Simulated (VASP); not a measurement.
# Ge (Cmmm) in VASP: notebook

Ge is run at these levels: PBEsol; tasks: single point.

Everything below comes from runs of VASP 6.6.1. Logs are shortened: lines on timing, memory, paths and dates and some standing lists are left out, and cuts for length are marked.

**1. The cell of the first run**

The structure is orthorhombic, space group Cmmm (No. 65). Conventional cell: a = 2.794 Å, b = 5.201 Å, c = 2.698 Å, α = 90.00°, β = 90.00°, γ = 90.00°. Within 3.6 Å of Ge (site symmetry mmm) lie 8 Ge at 2.70 to 2.95 Å.

**2. Single point, PBEsol**

File INCAR:

```
SYSTEM = Ge
  ALGO = Normal
  EDIFF = 1E-6
  ENCUT = 500
  GGA = PS
  GGA_COMPAT = .False.
  ISIF = 2
  ISMEAR = -1
  LASPH = .True.
  LCHARG = .False.
  LREAL = .False.
  LWAVE = .False.
  NBANDS = 13
  NELM = 120
  PREC = Accurate
  SIGMA = 0.1
```

File KPOINTS:

```
k-points
0
Gamma
  11 11 10
  0 0 0
```

File POSCAR:

```
Ge
1.0
    1.3971500000     -2.6005150000      0.0000000000
    1.3971500000      2.6005150000      0.0000000000
    0.0000000000      0.0000000000      2.6982300000
Ge
1
Direct
    0.5000000000      0.5000000000      0.0000000000
```

Potentials or basis: VASP PAW PBE potentials, release 64 (Ge_d).

Command:

```bash
cat potpaw_PBE.64/Ge_d/POTCAR > POTCAR
mpirun -np 1 vasp_std > vasp.out
```

OUTCAR:

```text
SYSTEM = Ge
   EDIFF = 1E-6
   ENCUT = 500
   GGA = PS
   ISIF = 2
   ISMEAR = -1
   LASPH = .True.
   LREAL = .False.
   NELM = 120
   PREC = Accurate

 ion  position               nearest neighbor table
   1  0.500  0.500  0.000-

  LATTYP: Found a base centered orthorhombic cell.
 ALAT       =     2.7943000000
 B/A-ratio  =     1.8612997889
 C/A-ratio  =     0.9656192964

  Lattice vectors:

 A1 = (   1.3971500000,  -2.6005150000,   0.0000000000)
 A2 = (   1.3971500000,   2.6005150000,   0.0000000000)
 A3 = (   0.0000000000,   0.0000000000,   2.6982300000)

Analysis of symmetry for initial positions (statically):
=====================================================================
 Subroutine PRICEL returns:
 Original cell was already a primitive cell.

 Routine SETGRP: Setting up the symmetry group for a
 base centered orthorhombic supercell.

 Subroutine GETGRP returns: Found  8 space group operations
 (whereof  8 operations were pure point group operations)
 out of a pool of  8 trial point group operations.

The static configuration has the point symmetry D_2h.

Analysis of symmetry for dynamics (positions and initial velocities):
=====================================================================
 Subroutine PRICEL returns:
 Original cell was already a primitive cell.

 Routine SETGRP: Setting up the symmetry group for a
 base centered orthorhombic supercell.

 Subroutine GETGRP returns: Found  8 space group operations
 (whereof  8 operations were pure point group operations)
 out of a pool of  8 trial point group operations.

The dynamic configuration has the point symmetry D_2h.

 Subroutine INISYM returns: Found  8 space group operations
 (whereof  8 operations are pure point group operations),
 and found     1 'primitive' translations

----------------------------------------------------------------------------------------

                                     Primitive cell

  volume of cell :      19.6070

  direct lattice vectors                    reciprocal lattice vectors
     1.397150000 -2.600515000  0.000000000     0.357871381 -0.192269608  0.000000000
     1.397150000  2.600515000  0.000000000     0.357871381  0.192269608  0.000000000
     0.000000000  0.000000000  2.698230000     0.000000000  0.000000000  0.370613328

  length of vectors
     2.952068154  2.952068154  2.698230000     0.406250572  0.406250572  0.370613328

  position of ions in fractional coordinates (direct lattice)
     0.500000000  0.500000000  0.000000000

  ion indices of the primitive-cell ions
   primitive index   ion index
                 1           1

[... 80 lines left out ...]
   TEBEG  =    0.0;   TEEND  =   0.0 temperature during run
   PSTRESS=    0.0 pullay stress
   NELECT =      14.0000    total number of electrons
   NUPDOWN=      -1.0000    fix difference up-down
   EMIN   =  10.00;   EMAX   =-10.00  energy-range for DOS
   EFERMI =   0.00;   METHOD = LEGACY
   ISMEAR =    -1;   SIGMA  =   0.10  broadening in eV -4-tet -1-fermi 0-gaus
   EFERMI_NEDOS =   21; number of points for ismear=-14 and -15
   IALGO  =     38    algorithm
   IMIX   =      4    mixing-type and parameters
     AMIX     =   0.40;   BMIX     =  1.00
     AMIX_MAG =   1.60;   BMIX_MAG =  1.00
  volume/ion in A,a.u.               =      19.61       132.31
  Fermi-wavevector in a.u.,A,eV,Ry     =   1.463234  2.765111 29.130796  2.141053
  Thomas-Fermi vector in A             =   2.579353
   LORBIT       =      0    0 simple, 1 ext, 2 COOP (PROOUT), +10 PAW based schemes
   GGA     = PS    functional components
   LHFCALC =     F    Hartree Fock is set to
   AEXX    =    0.0000 exact exchange contribution
   IVDW    =     0    specifies the selected vdW correction
   LEPSILON=     F    determine dielectric tensor
   LRPA    =     F    only Hartree local field effects (RPA)
 non-spin polarized calculation
  energy-cutoff  :      500.00
  volume of cell :       19.61
 maximum number of plane-waves:       510
 NGX is ok and might be reduce to    24

 number of electron      14.0000003 magnetization

 Free energy of the ion-electron system (eV)
  ---------------------------------------------------
  ext. energy  EPLUGINS =         0.00000000
  ---------------------------------------------------
  free energy    TOTEN  =        -4.73832237 eV

  energy without entropy =       -4.72229504  energy(sigma->0) =       -4.73030870

 E-fermi :   6.0402     XC(G=0): -11.1873

 val. band max:        6.0386221656   @ k =   0.3636   0.1818   0.1000
 cond. band min:       6.0555471349   @ k =   0.4545   0.0909   0.4000
 fundamental gap:      0.0169249692
 Fermi energy:         6.0401599479

 k-point     1 :       0.0000    0.0000    0.0000
  band No.  band energies     occupation
      1     -18.5816      2.00000
      2     -18.5256      2.00000
      3     -18.4746      2.00000
      4     -18.3693      2.00000
      5     -18.3494      2.00000
      6      -6.7947      2.00000
      7      12.7280      0.00000
      8      13.2016      0.00000
      9      14.7083      0.00000
     10      16.2564      0.00000
     11      18.5475      0.00000
     12      20.9115      0.00000
     13      21.0704      0.00000
[... 354 lines left out ...]
  band No.  band energies     occupation
      1     -18.5728      2.00000
      2     -18.5215      2.00000
      3     -18.4495      2.00000
      4     -18.3810      2.00000
      5     -18.3516      2.00000
      6      -6.0873      2.00000
      7       8.3064      0.00000
      8      13.2770      0.00000
      9      13.3902      0.00000
     10      16.6875      0.00000
     11      18.1687      0.00000
     12      23.8226      0.00000
     13      23.8872      0.00000

 [... further k-points ...]

------------------------ aborting loop because EDIFF is reached ----------------------------------------

  FORCE on cell =-STRESS in cart. coord.  units (eV):
  Direction    XX          YY          ZZ          XY          YZ          ZX
  --------------------------------------------------------------------------------------
  -------------------------------------------------------------------------------------
  Total       -0.3783953     -0.7047018     -0.4602397      0.0000000      0.0000000      0.0000000
  in kB      -30.9203906    -57.5843653    -37.6082684      0.0000000      0.0000000      0.0000000
  external PRESSURE =     -42.0376748 kB  Pullay stress =       0.0000000 kB

 VOLUME and BASIS-vectors are now :
 -----------------------------------------------------------------------------
  energy-cutoff  :      500.00
  volume of cell :       19.61
      direct lattice vectors                 reciprocal lattice vectors
     1.397150000 -2.600515000  0.000000000     0.357871381 -0.192269608  0.000000000
     1.397150000  2.600515000  0.000000000     0.357871381  0.192269608  0.000000000
     0.000000000  0.000000000  2.698230000     0.000000000  0.000000000  0.370613328

 POSITION                                       TOTAL-FORCE (eV/Angst)
 -----------------------------------------------------------------------------------
      1.39715      0.00000      0.00000         0.000000      0.000000      0.000000
 -----------------------------------------------------------------------------------
    total drift:                               -0.000000     -0.000000     -0.000000

  FREE ENERGIE OF THE ION-ELECTRON SYSTEM (eV)
  ---------------------------------------------------
  free  energy   TOTEN  =        -4.7383223715 eV

  energy  without entropy=       -4.7222950365  energy(sigma->0) =       -4.73030870
```

stdout:

```text
POSCAR found type information on POSCAR Ge
 POSCAR found :  1 types and       1 ions
 scaLAPACK will be used
 -----------------------------------------------------------------------------
|                                                                             |
|                                                                             |
|     You enforced a specific xc type in the INCAR file but a different       |
|     I HOPE YOU KNOW WHAT YOU ARE DOING!                                     |
|                                                                             |
 -----------------------------------------------------------------------------

 LDA part: xc-table for (Slater+PW92), standard interpolation
 POSCAR, INCAR and KPOINTS ok, starting setup
 FFT: planning ... GRIDC
 FFT: planning ... GRID_SOFT
 FFT: planning ... GRID
 WAVECAR not read
 entering main loop
```

Wall time 20 s (1 thread of Intel Xeon 8259CL, shared host); peak memory 0.17 GiB.

Results:

| Property | Result |
| --- | --- |
| Free energy | -4.7383 eV |
| Pressure | -4.2 GPa |
| Band gap on the k mesh | zero (bands 7 and 8 overlap by 9.07 eV) |

Stress tensor (GPa, compression positive):
```
-3.09  0.00  0.00
 0.00 -5.76  0.00
 0.00  0.00 -3.76
```

Levels at points of the mesh, in eV from the Fermi level:
```
           k point  band 5  band 6  band 7  band 8  band 9  band 10
(0.00, 0.00, 0.00)  -24.39  -12.83    6.69    7.16    8.67    10.22
(0.00, 0.00, 0.50)  -24.42   -9.06   -5.66    9.98   11.49    16.07
```

Caveat: the cell stands under tension; the PAW data sets were made with another functional, which shifts forces and pressure a little.

**3. Single point, PBEsol, non-collinear spin, zero start, spin-orbit coupling**

File INCAR:

```
PREC = Accurate
ENCUT = 500
EDIFF = 1E-6
ISMEAR = -1
SIGMA = 0.1
LREAL = False
LASPH = True
NELM = 200
ALGO = Normal
ISIF = 2
LWAVE = False
LCHARG = False
MAGMOM = 0 0 0
LORBIT = 11
LSORBIT = True
GGA_COMPAT = False
LORBMOM = True
GGA = PS
NBANDS = 25
```

File KPOINTS:

```
Automatic mesh
0
Gamma
  11 11 10
```

POSCAR is that of step 2.

Potentials or basis: VASP PAW PBE potentials, release 64 (Ge_d).

Command:

```bash
cat potpaw_PBE.64/Ge_d/POTCAR > POTCAR
mpirun -np 1 vasp_ncl > vasp.out
```

Wall time 2.1 min (1 thread of Intel Xeon 8259CL, shared host); peak memory 0.28 GiB.

Results (log left out):

| Property | Result |
| --- | --- |
| Free energy | -4.7474 eV |
| Pressure | -4.4 GPa |
| Net moment | 0.00 μB per cell |
| Valence electrons inside the program's atomic spheres | Ge 12.21 |

Stress tensor (GPa, compression positive):
```
-3.27  0.00  0.00
 0.00 -5.96  0.00
 0.00  0.00 -3.91
```

Moments on the atoms (μB; x, y, z):
```
Ge  0.00 0.00 0.00
```

Caveat: the cell stands under tension; the PAW data sets were made with another functional, which shifts forces and pressure a little.
